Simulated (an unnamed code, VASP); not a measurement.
Two plane-wave programs on Si

```
Si
1.0
     3.99429    0.00000    0.00000
    -1.99715    3.45916    0.00000
     0.00000    0.00000    9.78835
Si
8
Cartesian
  0.0000 0.0000 2.4471
  0.0000 0.0000 7.3413
  0.0000 2.3061 5.3422
  1.9971 1.1531 0.4480
  1.9971 1.1531 4.4462
  0.0000 2.3061 9.3403
  0.0000 2.3061 2.4471
  1.9971 1.1531 7.3413
```

Alike in both runs: functional PBE; k mesh 12 × 12 × 4; occupations gaussian, width 0.1 eV; no spin polarisation.

The unnamed code relaxed the structure, and its values are those at the end. VASP's run is a single point on that final structure, the one shown.

```csv
,VASP,unnamed code
version,VASP 6.6.1,unnamed code
potentials or method,"VASP PAW PBE potentials, release 64 (Si)","scalar-relativistic, plane waves, PAW"
plane-wave cutoff (eV),520,420
valence electrons in the cell,32,32
```

VASP gave:

| Quantity | Value |
| --- | --- |
| gap on the k mesh at the Fermi level (eV) | none |
| pressure (GPa) | -0.1 |

**Question.** Which values does the unnamed code return?

**Answer.** gap on the k mesh at the Fermi level (eV): none; pressure (GPa): 0.0.

A gap of «none» marks a metal or a gap that the smearing closes.

Time and hardware:

|  | unnamed code | VASP |
| --- | --- | --- |
| wall time | 68 s | not given |
| run on | 1 thread | 1 core |
| processor | Arm Neoverse V2 | AMD EPYC 9R45 (Zen 5) |
| launch command | `dft run input.yaml --threads 1 --pin off --max-ram 2560MiB --backend cpu --events-out ev --progress --plain --runs-dir out` | `mpirun -np 1 vasp_std > vasp.out` |

Each time is that of a single run on a host shared with other jobs, which can slow it. The unnamed code's time covers its whole relaxation, of 8 steps. The unnamed code was a development build.
